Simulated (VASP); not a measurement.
# PtS2 in VASP: single point with PBE+D4

Aim: the single point of PtS2 with PBE+D4.

Program: VASP 6.6.1. These are calculated values, not measurements. Logs are shortened: lines on timing, memory, paths and dates and some standing lists are left out, and cuts for length are marked.

## Step 1: The cell of the first run

The cell holds a slab with vacuum, 3 atoms: a = 3.582 Å, b = 3.582 Å, c = 23.540 Å, α = 90.00°, β = 90.00°, γ = 120.00°.

## Step 2: Single point, PBE+D4

Contents of INCAR:

```
PREC = Accurate
ENCUT = 400
EDIFF = 1E-6
ISMEAR = 0
SIGMA = 0.04
LREAL = False
LASPH = True
NELM = 120
ALGO = Normal
ISIF = 2
LWAVE = False
LCHARG = False
LDIPOL = True
IDIPOL = 3
DIPOL = 0.5 0.5 0.636
GGA = PE
IVDW = 13
NBANDS = 18
GGA_COMPAT = False
NELMDL = -8
```

Contents of KPOINTS:

```
Automatic mesh
0
Gamma
  12 12 1
```

Contents of POSCAR:

```
PtS2
1.0
    3.5821244920      0.0000000000      0.0000000000
   -1.7910622460      3.1022108095      0.0000000000
    0.0000000000      0.0000000000     23.5400000000
S Pt
2 1
Direct
    0.6666666667      0.3333333333      0.5840773788
    0.3333333333      0.6666666667      0.6874075565
    0.0000000000      0.0000000000      0.6356553532
```

Potentials or basis: VASP PAW PBE potentials, release 64 (S, Pt).

Run with:

```console
$ cat potpaw_PBE.64/S/POTCAR potpaw_PBE.64/Pt/POTCAR > POTCAR
$ mpirun -np 1 vasp_std > vasp.out
```

OUTCAR:

```text
PREC = Accurate
   ENCUT = 400
   EDIFF = 1E-6
   ISMEAR = 0
   LREAL = False
   LASPH = True
   NELM = 120
   ISIF = 2
   GGA = PE
   IVDW = 13
   NELMDL = -8

 ion  position               nearest neighbor table
   1  0.667  0.333  0.584-   3 2.40   3 2.40   3 2.40
   2  0.333  0.667  0.687-   3 2.40   3 2.40   3 2.40
   3  0.000  0.000  0.636-   1 2.40   1 2.40   1 2.40   2 2.40   2 2.40   2 2.40

  LATTYP: Found a hexagonal cell.
 ALAT       =     3.5821244920
 C/A-ratio  =     6.5715192346

  Lattice vectors:

 A1 = (   3.5821244920,   0.0000000000,   0.0000000000)
 A2 = (  -1.7910622460,   3.1022108095,   0.0000000000)
 A3 = (   0.0000000000,   0.0000000000,  23.5400000000)

Analysis of symmetry for initial positions (statically):
=====================================================================
 Subroutine PRICEL returns:
 Original cell was already a primitive cell.

 Routine SETGRP: Setting up the symmetry group for a
 hexagonal supercell.

 Subroutine GETGRP returns: Found  6 space group operations
 (whereof  6 operations were pure point group operations)
 out of a pool of 24 trial point group operations.

The static configuration has the point symmetry C_3v.

Analysis of symmetry for dynamics (positions and initial velocities):
=====================================================================
 Subroutine PRICEL returns:
 Original cell was already a primitive cell.

 Routine SETGRP: Setting up the symmetry group for a
 hexagonal supercell.

 Subroutine GETGRP returns: Found  6 space group operations
 (whereof  6 operations were pure point group operations)
 out of a pool of 24 trial point group operations.

The dynamic configuration has the point symmetry C_3v.

 Subroutine INISYM returns: Found  6 space group operations
 (whereof  6 operations are pure point group operations),
 and found     1 'primitive' translations

----------------------------------------------------------------------------------------

                                     Primitive cell

  volume of cell :     261.5884

  direct lattice vectors                    reciprocal lattice vectors
     3.582124492  0.000000000  0.000000000     0.279163944  0.161175378  0.000000000
    -1.791062246  3.102210809  0.000000000     0.000000000  0.322350756  0.000000000
     0.000000000  0.000000000 23.540000000     0.000000000  0.000000000  0.042480884

  length of vectors
     3.582124492  3.582124492 23.540000000     0.322350756  0.322350756  0.042480884

  position of ions in fractional coordinates (direct lattice)
     0.666666667  0.333333333  0.584077379
     0.333333333  0.666666667  0.687407556
     0.000000000  0.000000000  0.635655353

  ion indices of the primitive-cell ions
   primitive index   ion index
                 1           1
                 2           2
                 3           3

----------------------------------------------------------------------------------------

 KPOINTS: Automatic mesh

Automatic generation of k-mesh.
 Grid dimensions read from file:
 generate k-points for:   12   12    1

 Generating k-lattice:

  Cartesian coordinates                     Fractional coordinates (reciprocal lattice)
     0.023263662  0.013431282  0.000000000     0.083333333  0.000000000  0.000000000
     0.000000000  0.026862563  0.000000000     0.000000000  0.083333333  0.000000000
     0.000000000  0.000000000  0.042480884     0.000000000  0.000000000  1.000000000

  Length of vectors
     0.026862563  0.026862563  0.042480884

  Shift w.r.t. Gamma in fractional coordinates (k-lattice)
     0.000000000  0.000000000  0.000000000

 Subroutine IBZKPT returns following result:
 ===========================================

 Found     19 irreducible k-points:

 Following reciprocal coordinates:
            Coordinates               Weight
  0.000000  0.000000  0.000000      1.000000
  0.083333 -0.000000  0.000000      6.000000
  0.166667 -0.000000  0.000000      6.000000
  0.250000 -0.000000  0.000000      6.000000
  0.333333 -0.000000  0.000000      6.000000
  0.416667 -0.000000  0.000000      6.000000
[... 11 lines left out ...]
  0.333333  0.250000  0.000000     12.000000
  0.333333  0.333333  0.000000      2.000000
   k-points           NKPTS =     19   k-points in BZ     NKDIM =     19   number of bands    NBANDS=     18
   number of dos      NEDOS =    301   number of ions     NIONS =      3
   total plane-waves  NPLWV =  92160
   dimension x,y,z NGX =    24 NGY =   24 NGZ =  160
   dimension x,y,z NGXF=    48 NGYF=   48 NGZF=  320
   ions per type =               2   1
   NGX,Y,Z   is equivalent  to a cutoff of  11.14, 11.14, 11.30 a.u.
   NGXF,Y,Z  is equivalent  to a cutoff of  22.28, 22.28, 22.60 a.u.
 SYSTEM =  unknown system
   PREC   = accura    normal or accurate (medium, high low for compatibility)
   ISTART =      0    job   : 0-new  1-cont  2-samecut
   ICHARG =      2    charge: 1-file 2-atom 10-const
   ISPIN  =      1    spin polarized calculation?
   LNONCOLLINEAR =      F non collinear calculations
   LSORBIT =      F    spin-orbit coupling
   LASPH  =      T    aspherical Exc in radial PAW
   ENCUT  =  400.0 eV  29.40 Ry    5.42 a.u.   5.84  5.84 38.39*2*pi/ulx,y,z
   NELM   =    120;   NELMIN=  2; NELMDL= -8     # of ELM steps
   EDIFF  = 0.1E-05   stopping-criterion for ELM
   LREAL  =      F    real-space projection
   EDIFFG = 0.1E-04   stopping-criterion for IOM
   NSW    =      0    number of steps for IOM
   IBRION =     -1    ionic relax: 0-MD 1-quasi-New 2-CG
   NFREE  =      0    steps in history (QN), initial steepest desc. (CG)
   ISIF   =      2    stress and relaxation
   ISYM   =      2    0-nonsym 1-usesym 2-fastsym
   POTIM  = 0.5000    time-step for ionic-motion
   TEBEG  =    0.0;   TEEND  =   0.0 temperature during run
   PSTRESS=    0.0 pullay stress
   NELECT =      22.0000    total number of electrons
   NUPDOWN=      -1.0000    fix difference up-down
   EMIN   =  10.00;   EMAX   =-10.00  energy-range for DOS
   EFERMI =   0.00;   METHOD = LEGACY
   ISMEAR =     0;   SIGMA  =   0.04  broadening in eV -4-tet -1-fermi 0-gaus
   EFERMI_NEDOS =   21; number of points for ismear=-14 and -15
   IALGO  =     38    algorithm
   IMIX   =      4    mixing-type and parameters
     AMIX     =   0.40;   BMIX     =  1.00
     AMIX_MAG =   1.60;   BMIX_MAG =  1.00
  volume/ion in A,a.u.               =      87.20       588.43
  Fermi-wavevector in a.u.,A,eV,Ry     =   0.717259  1.355424  6.999667  0.514461
  Thomas-Fermi vector in A             =   1.805893
   LORBIT       =      0    0 simple, 1 ext, 2 COOP (PROOUT), +10 PAW based schemes
   GGA     = PE    functional components
   LHFCALC =     F    Hartree Fock is set to
   AEXX    =    0.0000 exact exchange contribution
   IVDW    =    13    specifies the selected vdW correction
   LEPSILON=     F    determine dielectric tensor
   LRPA    =     F    only Hartree local field effects (RPA)
 non-spin polarized calculation
 Gauss-broadening in eV      SIGMA  =   0.04
  energy-cutoff  :      400.00
  volume of cell :      261.59
 maximum number of plane-waves:      4780
 NGX is ok and might be reduce to    24
   NGX = 11   NGY = 11   NGZ = 77

 dipolmoment           0.000000      0.000000      0.000315 electrons x Angstroem

 number of electron      21.9999994 magnetization

 dipolmoment           0.000000      0.000000     -0.000053 electrons x Angstroem

 Free energy of the ion-electron system (eV)
  ---------------------------------------------------
  ext. energy  EPLUGINS =         0.00000000
  ---------------------------------------------------
  free energy    TOTEN  =       -15.45702066 eV

  energy without entropy =      -15.45702066  energy(sigma->0) =      -15.45702066

 E-fermi :  -3.5407     XC(G=0):  -2.7803

 val. band max:       -3.7776310479   @ k =   0.1667   0.1667   0.0000
 cond. band min:      -2.0172042396   @ k =   0.2500  -0.0000   0.0000
 fundamental gap:      1.7604268084
 Fermi energy:        -3.5406729480

 k-point     1 :       0.0000    0.0000    0.0000
  band No.  band energies     occupation
      1     -17.7759      2.00000
      2     -15.5240      2.00000
      3      -9.3469      2.00000
      4      -9.3469      2.00000
      5      -8.9197      2.00000
      6      -6.6359      2.00000
[... 10 lines left out ...]
     17       2.5081      0.00000
     18       3.3362      0.00000

 k-point     2 :       0.0833   -0.0000    0.0000
  band No.  band energies     occupation
      1     -17.6911      2.00000
      2     -15.5466      2.00000
      3      -9.3316      2.00000
      4      -9.2921      2.00000
      5      -8.8437      2.00000
      6      -6.7674      2.00000
[... 10 lines left out ...]
     17       2.7852      0.00000
     18       3.4422      0.00000

 k-point     3 :       0.1667   -0.0000    0.0000
  band No.  band energies     occupation
      1     -17.4469      2.00000
      2     -15.6086      2.00000
      3      -9.2728      2.00000
      4      -9.1441      2.00000
      5      -8.6314      2.00000
      6      -7.1980      2.00000
[... 10 lines left out ...]
     17       3.0915      0.00000
     18       3.6541      0.00000

 k-point     4 :       0.2500   -0.0000    0.0000
  band No.  band energies     occupation
      1     -17.0782      2.00000
      2     -15.6932      2.00000
      3      -9.1818      2.00000
      4      -8.9564      2.00000
      5      -8.4059      2.00000
      6      -7.7559      2.00000
[... 270 lines left out ...]
      4      -8.8476      2.00000
      5      -8.3561      2.00000
      6      -7.4762      2.00000
[... 10 lines left out ...]
     17       5.4606      0.00000
     18       5.7036      0.00000

 k-point    18 :       0.3333    0.2500    0.0000
  band No.  band energies     occupation
      1     -15.9662      2.00000
      2     -15.8786      2.00000
      3      -9.4391      2.00000
      4      -8.8748      2.00000
      5      -8.4363      2.00000
      6      -7.2910      2.00000
[... 10 lines left out ...]
     17       5.5257      0.00000
     18       5.9800      0.00000

 k-point    19 :       0.3333    0.3333    0.0000
  band No.  band energies     occupation
      1     -15.8947      2.00000
      2     -15.8841      2.00000
      3      -9.1393      2.00000
      4      -8.8919      2.00000
      5      -8.8867      2.00000
      6      -7.2082      2.00000
[... 10 lines left out ...]
     17       5.5934      0.00000
     18       5.6076      0.00000

------------------------ aborting loop because EDIFF is reached ----------------------------------------

 vacuum level on the upper side and lower side of the slab       (xc-potential included)        -0.283        -0.287

  DFT-D4 for vdW energy calculation

  Edisp (eV):   -0.90846

  FORCE on cell =-STRESS in cart. coord.  units (eV):
  Direction    XX          YY          ZZ          XY          YZ          ZX
  --------------------------------------------------------------------------------------
  -------------------------------------------------------------------------------------
  Total      -1.02294    -1.02294    -0.02661     0.00000     0.00000     0.00000
  in kB      -6.26532    -6.26532    -0.16296     0.00000     0.00000     0.00000
  external pressure =       -4.23 kB  Pullay stress =        0.00 kB

 VOLUME and BASIS-vectors are now :
 -----------------------------------------------------------------------------
  energy-cutoff  :      400.00
  volume of cell :      261.59
      direct lattice vectors                 reciprocal lattice vectors
     3.582124492  0.000000000  0.000000000     0.279163944  0.161175378  0.000000000
    -1.791062246  3.102210809  0.000000000     0.000000000  0.322350756  0.000000000
     0.000000000  0.000000000 23.540000000     0.000000000  0.000000000  0.042480884

 POSITION                                       TOTAL-FORCE (eV/Angst)
 -----------------------------------------------------------------------------------
      1.79106      1.03407     13.74918         0.000000      0.000000      0.012868
     -0.00000      2.06814     16.18157        -0.000000     -0.000000     -0.050191
      0.00000      0.00000     14.96333         0.000000     -0.000000      0.037323
 -----------------------------------------------------------------------------------
    total drift:                               -0.000000      0.000000     -0.000574

  FREE ENERGIE OF THE ION-ELECTRON SYSTEM (eV)
  ---------------------------------------------------
  free  energy   TOTEN  =       -16.3654828565 eV

  energy  without entropy=      -16.3654828565  energy(sigma->0) =      -16.36548286

 vacuum level on the upper side and lower side of the slab         2.286         2.286
```

Wall time 2.3 min (1 thread of Intel Xeon 8259CL, shared host); peak memory 0.3 GiB.

Results:

```
Free energy                : -16.3655 eV
Largest force              : 0.050 eV/Å
Band gap on the k mesh     : 1.76 eV (least direct gap 1.90 eV)
Dispersion energy per atom : -0.303 eV
```

Forces in eV/Å, atoms in the order of the input:
```
S    0.000  0.000  0.013
S    0.000  0.000 -0.050
Pt   0.000  0.000  0.037
```

Caveat: spin-orbit coupling is left out, which moves the levels of the heavy elements.
